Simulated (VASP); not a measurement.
# Hf2Si (I4/mcm) in VASP: single point with PBEsol

Aim: the single point of Hf2Si with PBEsol.

Program: VASP 6.6.1. These are calculated values, not measurements. Logs are shortened: lines on timing, memory, paths and dates and some standing lists are left out, and cuts for length are marked.

**1. The cell of the first run**

It takes space group I4/mcm (No. 140, tetragonal). The conventional cell has a = 6.511 Å, b = 6.511 Å, c = 5.143 Å, α = 90.00°, β = 90.00°, γ = 90.00°. Hf (site symmetry m2m) has 4 Si at 2.77 Å and 11 Hf at 2.89 to 3.47 Å within 3.7 Å. Si (site symmetry 422) has 2 Si at 2.57 Å and 8 Hf at 2.77 Å within 3.4 Å.

**2. Single point, PBEsol**

The input, INCAR:

```
  PREC = Accurate
  ENCUT = 500
  EDIFF = 1E-6
  ISMEAR = 0
  SIGMA = 0.1
  LREAL = F
  LASPH = T
  NELM = 120
  ALGO = Normal
  ISIF = 2
  LWAVE = F
  LCHARG = T
  GGA = PS
  LELF = T
  LVHAR = T
  NBANDS = 33
  GGA_COMPAT = F
```

The input, KPOINTS:

```
Automatic mesh
0
Gamma
  4 4 4
```

The input, POSCAR:

```
Hf2Si
1.0
   -3.2553778690      3.2553778690      2.5715296849
    3.2553778690     -3.2553778690      2.5715296849
    3.2553778690      3.2553778690     -2.5715296849
Hf Si
4 2
Direct
    0.3432558939      0.1567441061      0.5000000000
    0.8432558939      0.3432558939      0.1865117878
    0.6567441061      0.8432558939      0.5000000000
    0.1567441061      0.6567441061      0.8134882122
    0.2500000000      0.2500000000      0.0000000000
    0.7500000000      0.7500000000      0.0000000000
```

Potentials or basis: VASP PAW PBE potentials, release 64 (Hf_pv, Si).

Run with:

```bash
cat potpaw_PBE.64/Hf_pv/POTCAR potpaw_PBE.64/Si/POTCAR > POTCAR
mpirun -np 1 vasp_std > vasp.out
```

OUTCAR:

```text
PREC = Accurate
   ENCUT = 500
   EDIFF = 1E-6
   ISMEAR = 0
   LREAL = F
   LASPH = T
   NELM = 120
   ISIF = 2
   GGA = PS

 ion  position               nearest neighbor table
   1  0.343  0.157  0.500-   6 2.77   5 2.77   5 2.77   6 2.77   3 2.89   3 3.09   3 3.09   4 3.28
                             2 3.28   4 3.28   2 3.28   2 3.47   4 3.47   2 3.47   4 3.47
   2  0.843  0.343  0.187-   5 2.77   6 2.77   6 2.77   5 2.77   4 2.89   4 3.09   4 3.09   3 3.28
                             1 3.28   1 3.28   3 3.28   3 3.47   1 3.47   1 3.47   3 3.47
   3  0.657  0.843  0.500-   5 2.77   6 2.77   6 2.77   5 2.77   1 2.89   1 3.09   1 3.09   4 3.28
                             2 3.28   4 3.28   2 3.28   4 3.47   2 3.47   4 3.47   2 3.47
   4  0.157  0.657  0.813-   6 2.77   5 2.77   5 2.77   6 2.77   2 2.89   2 3.09   2 3.09   3 3.28
                             1 3.28   1 3.28   3 3.28   1 3.47   3 3.47   1 3.47   3 3.47
   5  0.250  0.250  0.000-   6 2.57   6 2.57   1 2.77   2 2.77   4 2.77   2 2.77   1 2.77   4 2.77
                             3 2.77   3 2.77
   6  0.750  0.750  0.000-   5 2.57   5 2.57   2 2.77   3 2.77   4 2.77   1 2.77   3 2.77   1 2.77
                             4 2.77   2 2.77

  LATTYP: Found a body centered tetragonal cell.
 ALAT       =     6.5107557380
 C/A-ratio  =     0.7899327784

  Lattice vectors:

 A1 = (  -3.2553778690,   3.2553778690,   2.5715296849)
 A2 = (   3.2553778690,  -3.2553778690,   2.5715296849)
 A3 = (   3.2553778690,   3.2553778690,  -2.5715296849)

Analysis of symmetry for initial positions (statically):
=====================================================================
 Subroutine PRICEL returns:
 Original cell was already a primitive cell.

 Routine SETGRP: Setting up the symmetry group for a
 body centered tetragonal supercell.

 Subroutine GETGRP returns: Found 16 space group operations
 (whereof  8 operations were pure point group operations)
 out of a pool of 16 trial point group operations.

The static configuration has the point symmetry C_4h.
 The point group associated with its full space group is D_4h.

Analysis of symmetry for dynamics (positions and initial velocities):
=====================================================================
 Subroutine PRICEL returns:
 Original cell was already a primitive cell.

 Routine SETGRP: Setting up the symmetry group for a
 body centered tetragonal supercell.

 Subroutine GETGRP returns: Found 16 space group operations
 (whereof  8 operations were pure point group operations)
 out of a pool of 16 trial point group operations.

The dynamic configuration has the point symmetry C_4h.
 The point group associated with its full space group is D_4h.

 Subroutine INISYM returns: Found 16 space group operations
 (whereof  8 operations are pure point group operations),
 and found     1 'primitive' translations

----------------------------------------------------------------------------------------

                                     Primitive cell

  volume of cell :     109.0070

  direct lattice vectors                    reciprocal lattice vectors
    -3.255377869  3.255377869  2.571529685     0.000000000  0.153592001  0.194436799
     3.255377869 -3.255377869  2.571529685     0.153592001  0.000000000  0.194436799
     3.255377869  3.255377869 -2.571529685     0.153592001  0.153592001  0.000000000

  length of vectors
     5.273303998  5.273303998  5.273303998     0.247782508  0.247782508  0.217211890

  position of ions in fractional coordinates (direct lattice)
     0.343255894  0.156744106  0.500000000
     0.843255894  0.343255894  0.186511788
     0.656744106  0.843255894  0.500000000
     0.156744106  0.656744106  0.813488212
     0.250000000  0.250000000  0.000000000
     0.750000000  0.750000000  0.000000000

  ion indices of the primitive-cell ions
   primitive index   ion index
                 1           1
                 2           2
                 3           3
                 4           4
                 5           5
                 6           6

----------------------------------------------------------------------------------------

 KPOINTS: Automatic mesh

Automatic generation of k-mesh.
 Grid dimensions read from file:
 generate k-points for:    4    4    4

 Generating k-lattice:

  Cartesian coordinates                     Fractional coordinates (reciprocal lattice)
     0.000000000  0.038398000  0.048609200     0.250000000  0.000000000 -0.000000000
     0.038398000  0.000000000  0.048609200     0.000000000  0.250000000 -0.000000000
     0.038398000  0.038398000  0.000000000     0.000000000  0.000000000  0.250000000

  Length of vectors
     0.061945627  0.061945627  0.054302973

  Shift w.r.t. Gamma in fractional coordinates (k-lattice)
     0.000000000  0.000000000  0.000000000

 Subroutine IBZKPT returns following result:
 ===========================================

 Found     13 irreducible k-points:

 Following reciprocal coordinates:
            Coordinates               Weight
  0.000000  0.000000  0.000000      1.000000
  0.250000  0.000000 -0.000000      8.000000
  0.500000  0.000000 -0.000000      4.000000
  0.250000  0.250000 -0.000000      8.000000
  0.500000  0.250000 -0.000000     16.000000
 -0.250000  0.250000  0.000000      4.000000
  0.500000  0.500000 -0.000000      2.000000
  0.250000  0.250000  0.250000      2.000000
 -0.250000  0.250000  0.250000      4.000000
  0.500000  0.500000  0.250000      4.000000
 -0.250000  0.500000  0.250000      8.000000
 -0.250000 -0.250000  0.250000      2.000000
  0.500000  0.500000  0.500000      1.000000
   k-points           NKPTS =     13   k-points in BZ     NKDIM =     13   number of bands    NBANDS=     33
   number of dos      NEDOS =    301   number of ions     NIONS =      6
   total plane-waves  NPLWV =  64000
   dimension x,y,z NGX =    40 NGY =   40 NGZ =   40
   dimension x,y,z NGXF=    80 NGYF=   80 NGZF=   80
   ions per type =               4   2
   NGX,Y,Z   is equivalent  to a cutoff of  12.61, 12.61, 12.61 a.u.
   NGXF,Y,Z  is equivalent  to a cutoff of  25.22, 25.22, 25.22 a.u.
 SYSTEM =  unknown system
   PREC   = accura    normal or accurate (medium, high low for compatibility)
   ISTART =      0    job   : 0-new  1-cont  2-samecut
   ICHARG =      2    charge: 1-file 2-atom 10-const
   ISPIN  =      1    spin polarized calculation?
   LNONCOLLINEAR =      F non collinear calculations
   LSORBIT =      F    spin-orbit coupling
   LASPH  =      T    aspherical Exc in radial PAW
   ENCUT  =  500.0 eV  36.75 Ry    6.06 a.u.   9.61  9.61  9.61*2*pi/ulx,y,z
   NELM   =    120;   NELMIN=  2; NELMDL= -5     # of ELM steps
   EDIFF  = 0.1E-05   stopping-criterion for ELM
   LREAL  =      F    real-space projection
   EDIFFG = 0.1E-04   stopping-criterion for IOM
   NSW    =      0    number of steps for IOM
   IBRION =     -1    ionic relax: 0-MD 1-quasi-New 2-CG
   NFREE  =      0    steps in history (QN), initial steepest desc. (CG)
   ISIF   =      2    stress and relaxation
   ISYM   =      2    0-nonsym 1-usesym 2-fastsym
   POTIM  = 0.5000    time-step for ionic-motion
   TEBEG  =    0.0;   TEEND  =   0.0 temperature during run
   PSTRESS=    0.0 pullay stress
   NELECT =      48.0000    total number of electrons
   NUPDOWN=      -1.0000    fix difference up-down
   EMIN   =  10.00;   EMAX   =-10.00  energy-range for DOS
   EFERMI =   0.00;   METHOD = LEGACY
   ISMEAR =     0;   SIGMA  =   0.10  broadening in eV -4-tet -1-fermi 0-gaus
   EFERMI_NEDOS =   21; number of points for ismear=-14 and -15
   IALGO  =     38    algorithm
   IMIX   =      4    mixing-type and parameters
     AMIX     =   0.40;   BMIX     =  1.00
     AMIX_MAG =   1.60;   BMIX_MAG =  1.00
  volume/ion in A,a.u.               =      18.17       122.60
  Fermi-wavevector in a.u.,A,eV,Ry     =   1.245481  2.353618 21.105671  1.551223
  Thomas-Fermi vector in A             =   2.379701
   LORBIT       =      0    0 simple, 1 ext, 2 COOP (PROOUT), +10 PAW based schemes
   GGA     = PS    functional components
   LHFCALC =     F    Hartree Fock is set to
   AEXX    =    0.0000 exact exchange contribution
   IVDW    =     0    specifies the selected vdW correction
   LEPSILON=     F    determine dielectric tensor
   LRPA    =     F    only Hartree local field effects (RPA)
 non-spin polarized calculation
 Gauss-broadening in eV      SIGMA  =   0.10
  energy-cutoff  :      500.00
  volume of cell :      109.01
 maximum number of plane-waves:      2781
 NGX is ok and might be reduce to    40

 number of electron      47.9999999 magnetization

 Free energy of the ion-electron system (eV)
  ---------------------------------------------------
  ext. energy  EPLUGINS =         0.00000000
  ---------------------------------------------------
  free energy    TOTEN  =       -58.32505143 eV

  energy without entropy =      -58.31016933  energy(sigma->0) =      -58.31761038

 E-fermi :   6.0205     XC(G=0): -11.7247

 val. band max:        6.0078076239   @ k =   0.2500   0.2500  -0.0000
 cond. band min:       6.0363269363   @ k =  -0.2500  -0.2500   0.2500
 fundamental gap:      0.0285193125
 Fermi energy:         6.0204878226

 k-point     1 :       0.0000    0.0000    0.0000
  band No.  band energies     occupation
      1     -24.1372      2.00000
      2     -24.1257      2.00000
      3     -23.9963      2.00000
      4     -23.9963      2.00000
      5     -23.9598      2.00000
      6     -23.9598      2.00000
[... 25 lines left out ...]
     32       9.5900      0.00000
     33      10.4389      0.00000

 k-point     2 :       0.2500    0.0000   -0.0000
  band No.  band energies     occupation
      1     -24.1918      2.00000
      2     -24.1547      2.00000
      3     -24.0554      2.00000
      4     -23.9908      2.00000
      5     -23.8822      2.00000
      6     -23.8689      2.00000
[... 25 lines left out ...]
     32      10.3953      0.00000
     33      10.6450      0.00000

 k-point     3 :       0.5000    0.0000   -0.0000
  band No.  band energies     occupation
      1     -24.2066      2.00000
      2     -24.2066      2.00000
      3     -23.9736      2.00000
      4     -23.9736      2.00000
      5     -23.8806      2.00000
      6     -23.8806      2.00000
[... 25 lines left out ...]
     32      10.0688      0.00000
     33      10.3868      0.00000

 k-point     4 :       0.2500    0.2500   -0.0000
  band No.  band energies     occupation
      1     -24.2376      2.00000
      2     -24.1336      2.00000
      3     -24.0511      2.00000
      4     -23.9385      2.00000
      5     -23.9220      2.00000
      6     -23.8640      2.00000
[... 25 lines left out ...]
     32       9.8593      0.00000
     33      10.3083      0.00000

 k-point     5 :       0.5000    0.2500   -0.0000
  band No.  band energies     occupation
      1     -24.2057      2.00000
      2     -24.1005      2.00000
      3     -24.0541      2.00000
      4     -23.9770      2.00000
      5     -23.9201      2.00000
      6     -23.8972      2.00000
[... 208 lines left out ...]
 k-point    11 :      -0.2500    0.5000    0.2500
  band No.  band energies     occupation
      1     -24.2167      2.00000
      2     -24.0965      2.00000
      3     -24.0361      2.00000
      4     -24.0361      2.00000
      5     -23.9176      2.00000
      6     -23.8776      2.00000
[... 25 lines left out ...]
     32       9.6772      0.00000
     33      10.2678      0.00000

 k-point    12 :      -0.2500   -0.2500    0.2500
  band No.  band energies     occupation
      1     -24.2713      2.00000
      2     -24.0429      2.00000
      3     -24.0429      2.00000
      4     -24.0050      2.00000
      5     -23.9720      2.00000
      6     -23.8573      2.00000
[... 25 lines left out ...]
     32      10.3202      0.00000
     33      10.3867      0.00000

 k-point    13 :       0.5000    0.5000    0.5000
  band No.  band energies     occupation
      1     -24.2075      2.00000
      2     -24.1414      2.00000
      3     -24.0813      2.00000
      4     -23.9106      2.00000
      5     -23.9106      2.00000
      6     -23.8713      2.00000
[... 25 lines left out ...]
     32      10.7496      0.00000
     33      11.2179      0.00000

------------------------ aborting loop because EDIFF is reached ----------------------------------------

  FORCE on cell =-STRESS in cart. coord.  units (eV):
  Direction    XX          YY          ZZ          XY          YZ          ZX
  --------------------------------------------------------------------------------------
  -------------------------------------------------------------------------------------
  Total       -0.4776508     -0.4776508      0.4158441      0.0000000      0.0000000     -0.0000000
  in kB       -7.0204786     -7.0204786      6.1120481      0.0000000      0.0000000     -0.0000000
  external PRESSURE =      -2.6429697 kB  Pullay stress =       0.0000000 kB

 VOLUME and BASIS-vectors are now :
 -----------------------------------------------------------------------------
  energy-cutoff  :      500.00
  volume of cell :      109.01
      direct lattice vectors                 reciprocal lattice vectors
    -3.255377869  3.255377869  2.571529685     0.000000000  0.153592001  0.194436799
     3.255377869 -3.255377869  2.571529685     0.153592001  0.000000000  0.194436799
     3.255377869  3.255377869 -2.571529685     0.153592001  0.153592001  0.000000000

 POSITION                                       TOTAL-FORCE (eV/Angst)
 -----------------------------------------------------------------------------------
      1.02052      2.23486      0.00000         0.035904     -0.035904     -0.000000
     -1.02052      2.23486      2.57153        -0.035904     -0.035904      0.000000
      2.23486      1.02052      2.57153        -0.035904      0.035904     -0.000000
      4.27590      1.02052      0.00000         0.035904      0.035904     -0.000000
      0.00000      0.00000      1.28576        -0.000000     -0.000000     -0.000000
      0.00000      0.00000      3.85729        -0.000000     -0.000000     -0.000000
 -----------------------------------------------------------------------------------
    total drift:                                0.000000      0.000000     -0.000000

  FREE ENERGIE OF THE ION-ELECTRON SYSTEM (eV)
  ---------------------------------------------------
  free  energy   TOTEN  =       -58.3250514327 eV

  energy  without entropy=      -58.3101693330  energy(sigma->0) =      -58.31761038
```

Wall time 47 s (1 thread of Intel Xeon 8481C, shared host); peak memory 0.25 GiB.

Results:

```
Free energy            : -58.3251 eV
Pressure               : -0.3 GPa
Largest force          : 0.051 eV/Å
Band gap on the k mesh : zero (bands 24 and 25 overlap by 0.42 eV)
```

Forces on the atoms (eV/Å):
```
Hf   0.036 -0.036  0.000
Hf  -0.036 -0.036  0.000
Hf  -0.036  0.036  0.000
Hf   0.036  0.036  0.000
Si   0.000  0.000  0.000
Si   0.000  0.000  0.000
```

Caveat: the k points lie up to 0.39 Å⁻¹ apart; the PAW data sets were made with another functional, which shifts forces and pressure a little; spin-orbit coupling is left out, which moves the levels of the heavy elements.

The gap in the log of VASP goes by the Fermi energy; the results here count the filled bands.